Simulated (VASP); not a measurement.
# TaN in VASP: single point with LDA

Aim: the single point of TaN with LDA.

Everything below comes from runs of VASP 6.6.1. Logs are shortened: lines on timing, memory, paths and dates and some standing lists are left out, and cuts for length are marked.

### 1 The cell of the first run

The cell holds a slab with vacuum, 16 atoms: a = 6.126 Å, b = 6.126 Å, c = 25.814 Å, α = 90.00°, β = 90.00°, γ = 120.00°.

### 2 Single point, LDA

The input, INCAR:

```
PREC     = Accurate       # precision mode
ENCUT    = 520            # plane-wave cutoff, eV
EDIFF    = 1E-6           # SCF threshold, eV
ISMEAR   = 1              # smearing method
SIGMA    = 0.1            # smearing width, eV
LREAL    = F              # projectors in reciprocal space
LASPH    = T              # aspherical terms in the spheres
NELM     = 120            # most SCF steps
ALGO     = Normal         # electronic algorithm
ISIF     = 2              # what is computed and relaxed
LWAVE    = F              # write WAVECAR
LCHARG   = F              # write CHGCAR
LDIPOL   = T            
IDIPOL   = 3            
DIPOL    = 0.5 0.5 0.715
GGA      = CA             # functional
NBANDS   = 78             # bands
GGA_COMPAT= F            
NELMDL   = -8
```

The input, KPOINTS:

```
regular mesh
0
Gamma
  6 6 1
```

The input, POSCAR:

```
TaN
1.0
    5.3051775639      3.0629456946      0.0000000000
   -5.3051775639      3.0629456946      0.0000000000
    0.0000000000      0.0000000000     25.8136117004
N Ta
8 8
Direct
    0.3333333333      0.6666666667      0.6483457042
    0.3429385466      0.1713824573      0.6524032766
    0.8284439108      0.6570614534      0.6524032766
    0.8286175427      0.1715560892      0.6524032766
    0.6563451313      0.8281806912      0.7441025089
    0.6666666667      0.3333333333      0.7419587773
    0.1718193088      0.8281644400      0.7441025089
    0.1718355600      0.3436548687      0.7441025089
    0.5031118142      0.4968984646      0.6922844989
    0.5031015354      0.0062133496      0.6922844989
    0.9937866504      0.4968881858      0.6922844989
    1.0000000000      0.0000000000      0.6244161574
    0.8369287189      0.6738601430      0.7864936604
    0.8369314241      0.1630712811      0.7864936604
    0.3333333333      0.6666666667      0.7931491517
    0.3261398570      0.1630685759      0.7864936604
```

Potentials or basis: VASP PAW LDA potentials, release 64 (N, Ta_pv).

Started as:

```
$ cat potpaw_LDA.64/N/POTCAR potpaw_LDA.64/Ta_pv/POTCAR > POTCAR
$ mpirun -np 1 vasp_std > vasp.out
```

OUTCAR:

```text
PREC = Accurate
   ENCUT = 520
   EDIFF = 1E-6
   ISMEAR = 1
   LREAL = F
   LASPH = T
   NELM = 120
   ISIF = 2
   GGA = CA
   NELMDL = -8

 ion  position               nearest neighbor table
   1  0.333  0.667  0.648-  10 2.13  11 2.13   9 2.13
   2  0.343  0.171  0.652-  12 1.96  10 2.01   9 2.01
   3  0.828  0.657  0.652-  12 1.96   9 2.01  11 2.01
   4  0.829  0.172  0.652-  12 1.96  11 2.01  10 2.01
   5  0.656  0.828  0.744-  14 2.09  13 2.09  15 2.13  10 2.21   9 2.21
   6  0.667  0.333  0.742-  14 2.14  16 2.14  13 2.14  11 2.16  10 2.16   9 2.16
   7  0.172  0.828  0.744-  13 2.09  16 2.09  15 2.13  11 2.21  10 2.21
   8  0.172  0.344  0.744-  16 2.09  14 2.09  15 2.13   9 2.21  11 2.21
   9  0.503  0.497  0.692-   3 2.01   2 2.01   1 2.13   6 2.16   8 2.21   5 2.21  10 3.01  11 3.01
                            13 3.01  16 3.01  11 3.12  10 3.12  15 3.17  12 3.53  12 3.53
  10  0.503  0.006  0.692-   2 2.01   4 2.01   1 2.13   6 2.16   5 2.21   7 2.21  11 3.01   9 3.01
                            16 3.01  14 3.01  11 3.12   9 3.12  15 3.17  12 3.53  12 3.53
  11  0.994  0.497  0.692-   4 2.01   3 2.01   1 2.13   6 2.16   7 2.21   8 2.21  10 3.01   9 3.01
                            14 3.01  13 3.01  10 3.12   9 3.12  15 3.17  12 3.53  12 3.53
  12  0.000  0.000  0.624-   4 1.96   3 1.96   2 1.96   9 3.53  10 3.53  11 3.53   9 3.53  11 3.53
                            10 3.53
  13  0.837  0.674  0.786-   7 2.09   5 2.09   6 2.14  16 3.00  14 3.00   9 3.01  11 3.01  15 3.07
                            15 3.07  16 3.13  14 3.13
  14  0.837  0.163  0.786-   5 2.09   8 2.09   6 2.14  13 3.00  16 3.00  11 3.01  10 3.01  15 3.07
                            15 3.07  13 3.13  16 3.13
  15  0.333  0.667  0.793-   7 2.13   5 2.13   8 2.13  16 3.07  14 3.07  13 3.07  13 3.07  14 3.07
                            16 3.07  10 3.17  11 3.17   9 3.17
  16  0.326  0.163  0.786-   8 2.09   7 2.09   6 2.14  13 3.00  14 3.00  10 3.01   9 3.01  15 3.07
                            15 3.07  13 3.13  14 3.13

  LATTYP: Found a hexagonal cell.
 ALAT       =     6.1258913892
 C/A-ratio  =     4.2138539619

  Lattice vectors:

 A1 = (   5.3051775639,   3.0629456946,   0.0000000000)
 A2 = (  -5.3051775639,   3.0629456946,   0.0000000000)
 A3 = (   0.0000000000,   0.0000000000,  25.8136117004)

Analysis of symmetry for initial positions (statically):
=====================================================================
 Subroutine PRICEL returns:
 Original cell was already a primitive cell.

 Routine SETGRP: Setting up the symmetry group for a
 hexagonal supercell.

 Subroutine GETGRP returns: Found  3 space group operations
 (whereof  3 operations were pure point group operations)
 out of a pool of 24 trial point group operations.

The static configuration has the point symmetry C_3 .

Analysis of symmetry for dynamics (positions and initial velocities):
=====================================================================
 Subroutine PRICEL returns:
 Original cell was already a primitive cell.

 Routine SETGRP: Setting up the symmetry group for a
 hexagonal supercell.

 Subroutine GETGRP returns: Found  3 space group operations
 (whereof  3 operations were pure point group operations)
 out of a pool of 24 trial point group operations.

The dynamic configuration has the point symmetry C_3 .

 Subroutine INISYM returns: Found  3 space group operations
 (whereof  3 operations are pure point group operations),
 and found     1 'primitive' translations

----------------------------------------------------------------------------------------

                                     Primitive cell

  volume of cell :     838.9151

  direct lattice vectors                    reciprocal lattice vectors
     5.305177564  3.062945695  0.000000000     0.094247552  0.163241549  0.000000000
    -5.305177564  3.062945695  0.000000000    -0.094247552  0.163241549  0.000000000
     0.000000000  0.000000000 25.813611700     0.000000000  0.000000000  0.038739252

  length of vectors
     6.125891389  6.125891389 25.813611700     0.188495105  0.188495105  0.038739252

  position of ions in fractional coordinates (direct lattice)
     0.333333333  0.666666667  0.648345704
     0.342938547  0.171382457  0.652403277
     0.828443911  0.657061453  0.652403277
     0.828617543  0.171556089  0.652403277
     0.656345131  0.828180691  0.744102509
     0.666666667  0.333333333  0.741958777
[... 8 lines left out ...]
     0.333333333  0.666666667  0.793149152
     0.326139857  0.163068576  0.786493660

  ion indices of the primitive-cell ions
   primitive index   ion index
                 1           1
                 2           2
                 3           3
                 4           4
                 5           5
                 6           6
[... 8 lines left out ...]
                15          15
                16          16

----------------------------------------------------------------------------------------

 KPOINTS: regular mesh

Automatic generation of k-mesh.
 Grid dimensions read from file:
 generate k-points for:    6    6    1

 Generating k-lattice:

  Cartesian coordinates                     Fractional coordinates (reciprocal lattice)
     0.015707925  0.027206925  0.000000000     0.166666667 -0.000000000  0.000000000
    -0.015707925  0.027206925  0.000000000    -0.000000000  0.166666667  0.000000000
     0.000000000  0.000000000  0.038739252     0.000000000  0.000000000  1.000000000

  Length of vectors
     0.031415851  0.031415851  0.038739252

  Shift w.r.t. Gamma in fractional coordinates (k-lattice)
     0.000000000  0.000000000  0.000000000

 Subroutine IBZKPT returns following result:
 ===========================================

 Found      8 irreducible k-points:

 Following reciprocal coordinates:
            Coordinates               Weight
  0.000000  0.000000  0.000000      1.000000
  0.166667  0.000000  0.000000      6.000000
  0.333333  0.000000  0.000000      6.000000
  0.500000  0.000000  0.000000      3.000000
  0.166667  0.166667  0.000000      6.000000
  0.333333  0.166667  0.000000      6.000000
 -0.333333  0.500000  0.000000      6.000000
  0.333333  0.333333  0.000000      2.000000
   k-points           NKPTS =      8   k-points in BZ     NKDIM =      8   number of bands    NBANDS=     78
   number of dos      NEDOS =    301   number of ions     NIONS =     16
   total plane-waves  NPLWV = 442368
   dimension x,y,z NGX =    48 NGY =   48 NGZ =  192
   dimension x,y,z NGXF=    96 NGYF=   96 NGZF=  384
   ions per type =               8   8
   NGX,Y,Z   is equivalent  to a cutoff of  13.03, 13.03, 12.37 a.u.
   NGXF,Y,Z  is equivalent  to a cutoff of  26.05, 26.05, 24.73 a.u.
 SYSTEM =  unknown system
   PREC   = accura    normal or accurate (medium, high low for compatibility)
   ISTART =      0    job   : 0-new  1-cont  2-samecut
   ICHARG =      2    charge: 1-file 2-atom 10-const
   ISPIN  =      1    spin polarized calculation?
   LNONCOLLINEAR =      F non collinear calculations
   LSORBIT =      F    spin-orbit coupling
   LASPH  =      T    aspherical Exc in radial PAW
   ENCUT  =  520.0 eV  38.22 Ry    6.18 a.u.  11.39 11.39 48.00*2*pi/ulx,y,z
   NELM   =    120;   NELMIN=  2; NELMDL= -8     # of ELM steps
   EDIFF  = 0.1E-05   stopping-criterion for ELM
   LREAL  =      F    real-space projection
   EDIFFG = 0.1E-04   stopping-criterion for IOM
   NSW    =      0    number of steps for IOM
   IBRION =     -1    ionic relax: 0-MD 1-quasi-New 2-CG
   NFREE  =      0    steps in history (QN), initial steepest desc. (CG)
   ISIF   =      2    stress and relaxation
   ISYM   =      2    0-nonsym 1-usesym 2-fastsym
   POTIM  = 0.5000    time-step for ionic-motion
   TEBEG  =    0.0;   TEEND  =   0.0 temperature during run
   PSTRESS=    0.0 pullay stress
   NELECT =     128.0000    total number of electrons
   NUPDOWN=      -1.0000    fix difference up-down
   EMIN   =  10.00;   EMAX   =-10.00  energy-range for DOS
   EFERMI =   0.00;   METHOD = LEGACY
   ISMEAR =     1;   SIGMA  =   0.10  broadening in eV -4-tet -1-fermi 0-gaus
   EFERMI_NEDOS =   21; number of points for ismear=-14 and -15
   IALGO  =     38    algorithm
   IMIX   =      4    mixing-type and parameters
     AMIX     =   0.40;   BMIX     =  1.00
     AMIX_MAG =   1.60;   BMIX_MAG =  1.00
  volume/ion in A,a.u.               =      52.43       353.83
  Fermi-wavevector in a.u.,A,eV,Ry     =   0.874793  1.653120 10.412042  0.765263
  Thomas-Fermi vector in A             =   1.994374
   LORBIT       =      0    0 simple, 1 ext, 2 COOP (PROOUT), +10 PAW based schemes
   GGA     = CA    functional components
   LHFCALC =     F    Hartree Fock is set to
   AEXX    =    0.0000 exact exchange contribution
   IVDW    =     0    specifies the selected vdW correction
   LEPSILON=     F    determine dielectric tensor
   LRPA    =     F    only Hartree local field effects (RPA)
 non-spin polarized calculation
 Methfessel and Paxton  Order N= 1 SIGMA  =   0.10
  energy-cutoff  :      520.00
  volume of cell :      838.92
 maximum number of plane-waves:     22650
 NGX is ok and might be reduce to    48
   NGX = 23   NGY = 23   NGZ = 95

 dipolmoment           0.000000      0.000000     -0.128880 electrons x Angstroem

 number of electron     127.9999998 magnetization

 dipolmoment           0.000000      0.000000      0.210683 electrons x Angstroem

 Free energy of the ion-electron system (eV)
  ---------------------------------------------------
  ext. energy  EPLUGINS =         0.00000000
  ---------------------------------------------------
  free energy    TOTEN  =      -181.74906272 eV

  energy without entropy =     -181.75679921  energy(sigma->0) =     -181.75164155

 E-fermi :  -1.9499     XC(G=0):  -3.7633

 val. band max:       -1.9958891333   @ k =   0.1667   0.1667   0.0000
 cond. band min:      -1.9492538951   @ k =   0.1667   0.1667   0.0000
 fundamental gap:      0.0466352382
 Fermi energy:        -1.9499036999

 k-point     1 :       0.0000    0.0000    0.0000
  band No.  band energies     occupation
      1     -37.8558      2.00000
      2     -37.7189      2.00000
      3     -37.7189      2.00000
      4     -37.5704      2.00000
      5     -37.5491      2.00000
      6     -37.5491      2.00000
[... 68 lines left out ...]
     75       0.4283      0.00000
     76       0.4894      0.00000

 k-point     2 :       0.1667    0.0000    0.0000
  band No.  band energies     occupation
      1     -37.8233      2.00000
      2     -37.7125      2.00000
      3     -37.7124      2.00000
      4     -37.5807      2.00000
      5     -37.5360      2.00000
      6     -37.5323      2.00000
[... 68 lines left out ...]
     75       0.2416      0.00000
     76       0.4807      0.00000

 k-point     3 :       0.3333    0.0000    0.0000
  band No.  band energies     occupation
      1     -37.7541      2.00000
      2     -37.7018      2.00000
      3     -37.6923      2.00000
      4     -37.5879      2.00000
      5     -37.5122      2.00000
      6     -37.4972      2.00000
[... 384 lines left out ...]
     75       0.1612      0.00000
     76       0.2972      0.00000

 k-point     8 :       0.3333    0.3333    0.0000
  band No.  band energies     occupation
      1     -37.6991      2.00000
      2     -37.6945      2.00000
      3     -37.6221      2.00000
      4     -37.5851      2.00000
      5     -37.5625      2.00000
      6     -37.4669      2.00000
[... 68 lines left out ...]
     75       0.2285      0.00000
     76       0.2825      0.00000
 [bands above 76 left out]

------------------------ aborting loop because EDIFF is reached ----------------------------------------

 vacuum level on the upper side and lower side of the slab       (xc-potential included)         0.569        -0.579

  FORCE on cell =-STRESS in cart. coord.  units (eV):
  Direction    XX          YY          ZZ          XY          YZ          ZX
  --------------------------------------------------------------------------------------
  -------------------------------------------------------------------------------------
  Total      -15.0241351    -15.0241351     -3.3080421      0.0000000      0.0000000      0.0000000
  in kB      -28.6934040    -28.6934040     -6.3177672      0.0000000      0.0000000      0.0000000
  external PRESSURE =     -21.2348584 kB  Pullay stress =       0.0000000 kB

 VOLUME and BASIS-vectors are now :
 -----------------------------------------------------------------------------
  energy-cutoff  :      520.00
  volume of cell :      838.92
      direct lattice vectors                 reciprocal lattice vectors
     5.305177564  3.062945695  0.000000000     0.094247552  0.163241549  0.000000000
    -5.305177564  3.062945695  0.000000000    -0.094247552  0.163241549  0.000000000
     0.000000000  0.000000000 25.813611700     0.000000000  0.000000000  0.038739252

 POSITION                                       TOTAL-FORCE (eV/Angst)
 -----------------------------------------------------------------------------------
     -1.76839      3.06295     16.73614        -0.000000      0.000000      2.280755
      0.91014      1.57534     16.84088        -1.073805     -1.842372     -1.544784
      0.90921      4.55002     16.84088        -1.058639      1.851128     -1.544784
      3.48583      3.06348     16.84088         2.132443     -0.008756     -1.544784
     -0.91162      4.54702     19.20797         0.001337     -0.000767     -0.314672
      1.76839      3.06295     19.15264        -0.000000      0.000000      0.335682
[... 8 lines left out ...]
     -1.76839      3.06295     20.47404        -0.000000      0.000000     -0.487469
      0.86512      1.49842     20.30224         0.093796      0.161961      0.092382
 -----------------------------------------------------------------------------------
    total drift:                               -0.000001     -0.000000      0.000656

  FREE ENERGIE OF THE ION-ELECTRON SYSTEM (eV)
  ---------------------------------------------------
  free  energy   TOTEN  =      -181.7490627162 eV

  energy  without entropy=     -181.7567992084  energy(sigma->0) =     -181.75164155

 vacuum level on the upper side and lower side of the slab         3.252         2.044
```

Wall time 44 min (1 thread of Oxide Virtual Turin-like, shared host); peak memory 0.8 GiB.

Results:

- Free energy: -181.7491 eV
- Largest force: 2.899 eV/Å
- Band gap on the k mesh: zero (bands 64 and 65 overlap by 0.04 eV)

Forces in eV/Å, atoms in the order of the input:
```
N    0.000  0.000  2.281
N   -1.074 -1.842 -1.545
N   -1.059  1.851 -1.545
N    2.132 -0.009 -1.545
N    0.001 -0.001 -0.315
N    0.000  0.000  0.336
N    0.000  0.002 -0.315
N   -0.001 -0.001 -0.315
Ta  -2.883 -0.005  0.311
Ta   1.445 -2.494  0.311
Ta   1.437  2.499  0.311
Ta   0.000  0.000  2.239
Ta   0.093 -0.162  0.092
Ta  -0.187  0.000  0.092
Ta   0.000  0.000 -0.487
Ta   0.094  0.162  0.092
```

Levels at points of the mesh, in eV from the Fermi level:
```csv
k point,band 62,band 63,band 64,band 65,band 66,band 67
"(0.00, 0.00, 0.00)",0.04,0.04,0.05,0.45,0.45,0.49
"(0.50, 0.00, 0.00)",-0.70,-0.58,-0.28,0.17,0.54,0.80
```

Caveat: spin-orbit coupling is left out, which moves the levels of the heavy elements.

The gap in the log of VASP goes by the Fermi energy; the results here count the filled bands.